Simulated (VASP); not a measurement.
# AcSe (Fm-3m) in VASP: further runs

Aim: see how the results for AcSe move with the level of theory and the settings. Levels: PBE, r2SCAN. Tasks: single point.

Everything below comes from runs of VASP 6.6.1. Logs are shortened: lines on timing, memory, paths and dates and some standing lists are left out, and cuts for length are marked.

## 1. The cell of the first run

Symmetry: Fm-3m, No. 225, cubic system. The conventional cell has a = 6.496 Å, b = 6.496 Å, c = 6.496 Å, α = 90.00°, β = 90.00°, γ = 90.00°. Ac (site symmetry m-3m) has 6 Se at 3.25 Å within 4.3 Å. Se (site symmetry m-3m) has 6 Ac at 3.25 Å within 4.3 Å.

## 2. Single point, PBE

INCAR

```
SYSTEM = AcSe
PREC = Accurate
ENCUT = 520
EDIFF = 1E-6
ISMEAR = 0
SIGMA = 0.05
LREAL = .FALSE.
LASPH = .TRUE.
NELM = 100
ALGO = Normal
ISIF = 2
LWAVE = .FALSE.
LCHARG = .FALSE.
GGA = PE
NBANDS = 16
```

KPOINTS

```
regular mesh
0
G
  6 6 6
  0 0 0
```

POSCAR

```
AcSe
1.0
    0.0000000000      3.2478376148      3.2478376148
    3.2478376148      0.0000000000      3.2478376148
    3.2478376148      3.2478376148      0.0000000000
Ac Se
1 1
Direct
    0.5000000000      0.5000000000      0.5000000000
    0.0000000000      0.0000000000      0.0000000000
```

Potentials or basis: VASP PAW PBE potentials, release 64 (Ac, Se).

Run with:

```bash
cat potpaw_PBE.64/Ac/POTCAR potpaw_PBE.64/Se/POTCAR > POTCAR
mpirun -np 1 vasp_std > vasp.out
```

OUTCAR:

```text
SYSTEM = AcSe
   PREC = Accurate
   ENCUT = 520
   EDIFF = 1E-6
   ISMEAR = 0
   LREAL = .FALSE.
   LASPH = .TRUE.
   NELM = 100
   ISIF = 2
   GGA = PE

 ion  position               nearest neighbor table
   1  0.500  0.500  0.500-
   2  0.000  0.000  0.000-

  LATTYP: Found a face centered cubic cell.
 ALAT       =     6.4956752296

  Lattice vectors:

 A1 = (   0.0000000000,   3.2478376148,   3.2478376148)
 A2 = (   3.2478376148,   0.0000000000,   3.2478376148)
 A3 = (   3.2478376148,   3.2478376148,   0.0000000000)

Analysis of symmetry for initial positions (statically):
=====================================================================
 Subroutine PRICEL returns:
 Original cell was already a primitive cell.

 Routine SETGRP: Setting up the symmetry group for a
 face centered cubic supercell.

 Subroutine GETGRP returns: Found 48 space group operations
 (whereof 48 operations were pure point group operations)
 out of a pool of 48 trial point group operations.

The static configuration has the point symmetry O_h .

Analysis of symmetry for dynamics (positions and initial velocities):
=====================================================================
 Subroutine PRICEL returns:
 Original cell was already a primitive cell.

 Routine SETGRP: Setting up the symmetry group for a
 face centered cubic supercell.

 Subroutine GETGRP returns: Found 48 space group operations
 (whereof 48 operations were pure point group operations)
 out of a pool of 48 trial point group operations.

The dynamic configuration has the point symmetry O_h .

 Subroutine INISYM returns: Found 48 space group operations
 (whereof 48 operations are pure point group operations),
 and found     1 'primitive' translations

----------------------------------------------------------------------------------------

                                     Primitive cell

  volume of cell :      68.5193

  direct lattice vectors                    reciprocal lattice vectors
     0.000000000  3.247837615  3.247837615    -0.153948583  0.153948583  0.153948583
     3.247837615  0.000000000  3.247837615     0.153948583 -0.153948583  0.153948583
     3.247837615  3.247837615  0.000000000     0.153948583  0.153948583 -0.153948583

  length of vectors
     4.593136003  4.593136003  4.593136003     0.266646768  0.266646768  0.266646768

[... 64 lines left out ...]
   ICHARG =      2    charge: 1-file 2-atom 10-const
   ISPIN  =      1    spin polarized calculation?
   LNONCOLLINEAR =      F non collinear calculations
   LSORBIT =      F    spin-orbit coupling
   LASPH  =      T    aspherical Exc in radial PAW
   ENCUT  =  520.0 eV  38.22 Ry    6.18 a.u.   8.54  8.54  8.54*2*pi/ulx,y,z
   NELM   =    100;   NELMIN=  2; NELMDL= -5     # of ELM steps
   EDIFF  = 0.1E-05   stopping-criterion for ELM
   LREAL  =      F    real-space projection
   EDIFFG = 0.1E-04   stopping-criterion for IOM
   NSW    =      0    number of steps for IOM
   IBRION =     -1    ionic relax: 0-MD 1-quasi-New 2-CG
   NFREE  =      0    steps in history (QN), initial steepest desc. (CG)
   ISIF   =      2    stress and relaxation
   ISYM   =      2    0-nonsym 1-usesym 2-fastsym
   POTIM  = 0.5000    time-step for ionic-motion
   TEBEG  =    0.0;   TEEND  =   0.0 temperature during run
   PSTRESS=    0.0 pullay stress
   NELECT =      17.0000    total number of electrons
   NUPDOWN=      -1.0000    fix difference up-down
   EMIN   =  10.00;   EMAX   =-10.00  energy-range for DOS
[... 5 lines left out ...]
     AMIX     =   0.40;   BMIX     =  1.00
     AMIX_MAG =   1.60;   BMIX_MAG =  1.00
  volume/ion in A,a.u.               =      34.26       231.20
  Fermi-wavevector in a.u.,A,eV,Ry     =   1.028695  1.943953 14.397881  1.058214
  Thomas-Fermi vector in A             =   2.162705
   LORBIT       =      0    0 simple, 1 ext, 2 COOP (PROOUT), +10 PAW based schemes
   GGA     = PE    functional components
   LHFCALC =     F    Hartree Fock is set to
   AEXX    =    0.0000 exact exchange contribution
   IVDW    =     0    specifies the selected vdW correction
   LEPSILON=     F    determine dielectric tensor
   LRPA    =     F    only Hartree local field effects (RPA)
 non-spin polarized calculation
 Gauss-broadening in eV      SIGMA  =   0.05
  energy-cutoff  :      520.00
  volume of cell :       68.52
 maximum number of plane-waves:      1868
 NGX is ok and might be reduce to    36
   NGX = 17   NGY = 17   NGZ = 17

 number of electron      17.0000002 magnetization

 Free energy of the ion-electron system (eV)
  ---------------------------------------------------
  ext. energy  EPLUGINS =         0.00000000
  ---------------------------------------------------
  free energy    TOTEN  =       -11.23263524 eV

  energy without entropy =      -11.23229638  energy(sigma->0) =      -11.23246581

 E-fermi :   6.4340     XC(G=0):  -9.3743

 val. band max:        6.3655729251   @ k =   0.1667   0.0000   0.0000
 cond. band min:       6.5066098984   @ k =   0.1667   0.1667   0.0000
 fundamental gap:      0.1410369732
 Fermi energy:         6.4339832934

 k-point     1 :       0.0000    0.0000    0.0000
  band No.  band energies     occupation
      1     -30.0235      2.00000
      2      -9.6181      2.00000
      3      -9.6181      2.00000
      4      -9.6181      2.00000
      5      -7.7639      2.00000
      6       3.1007      2.00000
[... 281 lines left out ...]
      3      -9.9145      2.00000
      4      -9.8435      2.00000
      5      -7.3044      2.00000
      6       2.0444      2.00000
[... 8 lines left out ...]
     15      10.2972      0.00000
     16      10.4080      0.00000

------------------------ aborting loop because EDIFF is reached ----------------------------------------

  FORCE on cell =-STRESS in cart. coord.  units (eV):
  Direction    XX          YY          ZZ          XY          YZ          ZX
  --------------------------------------------------------------------------------------
  -------------------------------------------------------------------------------------
  Total       -1.8676219     -1.8676219     -1.8676219      0.0000000     -0.0000000      0.0000000
  in kB      -43.6703442    -43.6703442    -43.6703442      0.0000000     -0.0000000      0.0000000
  external PRESSURE =     -43.6703442 kB  Pullay stress =       0.0000000 kB

 VOLUME and BASIS-vectors are now :
 -----------------------------------------------------------------------------
  energy-cutoff  :      520.00
  volume of cell :       68.52
      direct lattice vectors                 reciprocal lattice vectors
     0.000000000  3.247837615  3.247837615    -0.153948583  0.153948583  0.153948583
     3.247837615  0.000000000  3.247837615     0.153948583 -0.153948583  0.153948583
     3.247837615  3.247837615  0.000000000     0.153948583  0.153948583 -0.153948583

 POSITION                                       TOTAL-FORCE (eV/Angst)
 -----------------------------------------------------------------------------------
      3.24784      3.24784      3.24784        -0.000000     -0.000000     -0.000000
      0.00000      0.00000      0.00000         0.000000      0.000000      0.000000
 -----------------------------------------------------------------------------------
    total drift:                                0.000000      0.000000      0.000000

  FREE ENERGIE OF THE ION-ELECTRON SYSTEM (eV)
  ---------------------------------------------------
  free  energy   TOTEN  =       -11.2326352391 eV

  energy  without entropy=      -11.2322963820  energy(sigma->0) =      -11.23246581
```

OSZICAR:

```text
N       E                     dE             d eps       ncg     rms          rms(c)
DAV:   1     0.122183733752E+03    0.12218E+03   -0.64295E+03   512   0.906E+02
DAV:   2     0.405245340224E+01   -0.11813E+03   -0.11232E+03   544   0.218E+02
DAV:   3    -0.106916681255E+02   -0.14744E+02   -0.14084E+02   896   0.759E+01
DAV:   4    -0.114040215744E+02   -0.71235E+00   -0.71088E+00   808   0.148E+01
DAV:   5    -0.114240941693E+02   -0.20073E-01   -0.20068E-01   792   0.203E+00    0.105E+01
DAV:   6    -0.112408047641E+02    0.18329E+00   -0.36661E-01   664   0.293E+00    0.694E+00
DAV:   7    -0.112367320300E+02    0.40727E-02   -0.24373E-01   880   0.256E+00    0.166E+00
DAV:   8    -0.112326852463E+02    0.40468E-02   -0.43090E-02   688   0.103E+00    0.129E-01
DAV:   9    -0.112325896320E+02    0.95614E-04   -0.32285E-03   696   0.399E-01    0.844E-02
DAV:  10    -0.112326379331E+02   -0.48301E-04   -0.26351E-04   728   0.928E-02    0.406E-02
DAV:  11    -0.112326360344E+02    0.18987E-05   -0.93838E-05   752   0.524E-02    0.915E-03
DAV:  12    -0.112326352391E+02    0.79526E-06   -0.75423E-06   704   0.206E-02
   1 F= -.11232635E+02 E0= -.11232466E+02  d E =-.338857E-03
```

Run time: 18 s. Hardware: 1 thread of Intel Xeon Platinum 8259CL at 2.50GHz (Skylake/Cascade Lake), shared host; peak memory 0.22 GiB.

Results:

| Item | Value |
| --- | --- |
| Free energy | -11.2326 eV |
| Pressure | -4.4 GPa |
| Band gap on the k mesh | zero (an odd number of electrons rules out a gap without spin polarisation) |

Levels at points of the mesh, in eV from the Fermi level:
| k point | band 6 | band 7 | band 8 | band 9 | band 10 | band 11 | band 12 | band 13 |
| --- | --- | --- | --- | --- | --- | --- | --- | --- |
| (0.00, 0.00, 0.00) | -3.33 | -3.33 | -3.33 | -0.77 | 0.08 | 0.08 | 0.08 | 1.03 |
| (0.50, 0.00, 0.00) | -5.69 | -4.47 | -4.47 | 1.32 | 2.10 | 2.61 | 2.61 | 2.94 |
| (0.50, 0.50, 0.00) | -3.89 | -3.46 | -3.46 | -1.69 | 1.73 | 2.24 | 3.22 | 3.40 |

Caveat: the cell stands under tension; spin-orbit coupling is left out, which moves the levels of the heavy elements; an odd number of electrons without spin polarisation forces a metal; a magnetic or distorted state may lie lower.

## 3. Single point, r2SCAN

This run uses another cell than the first one, of 31.48 Å³/atom.

POSCAR

```
AcSe
1.0
    0.0000000000      3.1573935215      3.1573935215
    3.1573935215      0.0000000000      3.1573935215
    3.1573935215      3.1573935215      0.0000000000
Ac Se
1 1
Direct
    0.5000000000      0.5000000000      0.5000000000
    0.0000000000      0.0000000000      0.0000000000
```

INCAR.step1

```
SYSTEM = AcSe
PREC     = Accurate       ! precision mode
ENCUT    = 520            ! plane-wave cutoff, eV
ISMEAR   = -5             ! smearing method
SIGMA    = 0.05           ! smearing width, eV
LREAL    = .False.        ! projectors in reciprocal space
LASPH    = .True.         ! aspherical terms in the spheres
NELM     = 100            ! most SCF steps
LMAXMIX  = 6              ! l up to which the mixer works
GGA      = PE             ! functional
ALGO     = Normal         ! electronic algorithm
EDIFF    = 1E-4           ! SCF threshold, eV
LWAVE    = .True.         ! write WAVECAR
LCHARG   = .False.        ! write CHGCAR
```

INCAR.step2

```
SYSTEM = AcSe
PREC     = Accurate       ! precision mode
ENCUT    = 520            ! plane-wave cutoff, eV
EDIFF    = 1E-6           ! SCF threshold, eV
ISMEAR   = 0              ! smearing method
SIGMA    = 0.05           ! smearing width, eV
LREAL    = .False.        ! projectors in reciprocal space
LASPH    = .True.         ! aspherical terms in the spheres
NELM     = 100            ! most SCF steps
ALGO     = Normal         ! electronic algorithm
ISIF     = 2              ! what is computed and relaxed
LWAVE    = .False.        ! write WAVECAR
LCHARG   = .False.        ! write CHGCAR
LMAXMIX  = 6              ! l up to which the mixer works
METAGGA  = R2SCAN         ! meta-GGA
LMIXTAU  = .True.       
LORBIT   = 11             ! projections on sites
ISTART   = 1
```

KPOINTS

```
regular mesh
0
Gamma
  10 10 10
  0 0 0
```

Potentials or basis: VASP PAW PBE potentials, release 64 (Ac, Se).

Run with:

```bash
cat potpaw_PBE.64/Ac/POTCAR potpaw_PBE.64/Se/POTCAR > POTCAR
cp INCAR.step1 INCAR
mpirun -np 1 vasp_std > vasp.out
cp INCAR.step2 INCAR
mpirun -np 1 vasp_std > vasp.out
```

OUTCAR:

```text
SYSTEM = AcSe
   PREC = Accurate
   ENCUT = 520
   EDIFF = 1E-6
   ISMEAR = 0
   LREAL = .False.
   LASPH = .True.
   NELM = 100
   ISIF = 2
   METAGGA = R2SCAN
   LORBIT = 11
   ISTART = 1

 ion  position               nearest neighbor table
   1  0.500  0.500  0.500-   2 3.16   2 3.16   2 3.16   2 3.16   2 3.16   2 3.16
   2  0.000  0.000  0.000-   1 3.16   1 3.16   1 3.16   1 3.16   1 3.16   1 3.16

  LATTYP: Found a face centered cubic cell.
 ALAT       =     6.3147870430

  Lattice vectors:

 A1 = (   0.0000000000,   3.1573935215,   3.1573935215)
 A2 = (   3.1573935215,   0.0000000000,   3.1573935215)
[... 552 lines left out ...]
  Total        0.0007458      0.0007458      0.0007458     -0.0000000     -0.0000000      0.0000000
  in kB        0.0189808      0.0189808      0.0189808     -0.0000000     -0.0000000      0.0000000
  external PRESSURE =       0.0189808 kB  Pullay stress =       0.0000000 kB

 VOLUME and BASIS-vectors are now :
 -----------------------------------------------------------------------------
  energy-cutoff  :      520.00
  volume of cell :       62.95
      direct lattice vectors                 reciprocal lattice vectors
     0.000000000  3.157393521  3.157393521    -0.158358468  0.158358468  0.158358468
     3.157393521  0.000000000  3.157393521     0.158358468 -0.158358468  0.158358468
     3.157393521  3.157393521  0.000000000     0.158358468  0.158358468 -0.158358468

 POSITION                                       TOTAL-FORCE (eV/Angst)
 -----------------------------------------------------------------------------------
      3.15739      3.15739      3.15739         0.000000      0.000000      0.000000
      0.00000      0.00000      0.00000        -0.000000     -0.000000     -0.000000
 -----------------------------------------------------------------------------------
    total drift:                                0.000000      0.000000      0.000000

  FREE ENERGIE OF THE ION-ELECTRON SYSTEM (eV)
  ---------------------------------------------------
  free  energy   TOTEN  =       -87.2089744516 eV

  energy  without entropy=      -87.2084313948  energy(sigma->0) =      -87.20870292

 total charge

# of ion       s       p       d       f       tot
--------------------------------------------------
    1        2.037   5.542   0.570   0.097   8.247
    2        1.430   2.502   0.034   0.000   3.966
--------------------------------------------------
tot          3.468   8.044   0.604   0.097  12.213
```

OUTCAR.step1:

```text
SYSTEM = AcSe
   PREC = Accurate
   ENCUT = 520
   ISMEAR = -5
   LREAL = .False.
   LASPH = .True.
[... 584 lines left out ...]
      3.15739      3.15739      3.15739         0.000000      0.000000     -0.000000
      0.00000      0.00000      0.00000        -0.000000     -0.000000      0.000000
 -----------------------------------------------------------------------------------
    total drift:                                0.000000      0.000000      0.000000

  FREE ENERGIE OF THE ION-ELECTRON SYSTEM (eV)
  ---------------------------------------------------
  free  energy   TOTEN  =       -11.2872802051 eV

  energy  without entropy=      -11.2872802051  energy(sigma->0) =      -11.28728021
```

OSZICAR.step1:

```text
N       E                     dE             d eps       ncg     rms          rms(c)
DAV:   1     0.141087046293E+03    0.14109E+03   -0.66952E+03  1128   0.122E+03
DAV:   2     0.573548645233E+01   -0.13535E+03   -0.13204E+03  1344   0.306E+02
DAV:   3    -0.105444982702E+02   -0.16280E+02   -0.15787E+02  1776   0.103E+02
DAV:   4    -0.114282908085E+02   -0.88379E+00   -0.87714E+00  1988   0.239E+01
DAV:   5    -0.114521086657E+02   -0.23818E-01   -0.24004E-01  1692   0.275E+00    0.128E+01
DAV:   6    -0.112981625907E+02    0.15395E+00   -0.35693E-01  1472   0.366E+00    0.830E+00
DAV:   7    -0.112931287837E+02    0.50338E-02   -0.27113E-01  1848   0.343E+00    0.127E+00
DAV:   8    -0.112872295150E+02    0.58993E-02   -0.61300E-02  1444   0.156E+00    0.130E-01
DAV:   9    -0.112872369058E+02   -0.73908E-05   -0.45596E-03  1460   0.602E-01    0.802E-02
DAV:  10    -0.112872802051E+02   -0.43299E-04   -0.29505E-04  1384   0.138E-01
   1 F= -.11287280E+02 E0= -.11287280E+02  d E =0.000000E+00
```

Run time: 2.2 min. Hardware: 1 thread of Intel Xeon Platinum 8259CL at 2.50GHz (Skylake/Cascade Lake), shared host; peak memory 0.26 GiB.

What came out:

```
Free energy                                           : -87.2090 eV
Pressure                                              : 0.0 GPa
Band gap on the k mesh                                : zero (an odd number of electrons rules out a gap without spin polarisation)
Valence electrons inside the program's atomic spheres : Ac 8.25; Se 3.97
```

Levels at points of the mesh, in eV from the Fermi level:
```
           k point  band 6  band 7  band 8  band 9  band 10  band 11  band 12
(0.00, 0.00, 0.00)   -3.76   -3.76   -3.76    0.00     0.15     0.15     0.15
(0.50, 0.00, 0.00)   -6.28   -5.06   -5.06    1.58     2.57     3.13     3.13
(0.50, 0.50, 0.00)   -4.15   -3.81   -3.81   -1.86     2.66     2.67     3.73
```

Caveat: the PAW data sets were made with another functional, which shifts forces and pressure a little; spin-orbit coupling is left out, which moves the levels of the heavy elements; an odd number of electrons without spin polarisation forces a metal; a magnetic or distorted state may lie lower.

The gap in the log of VASP goes by the Fermi energy; the results here count the filled bands.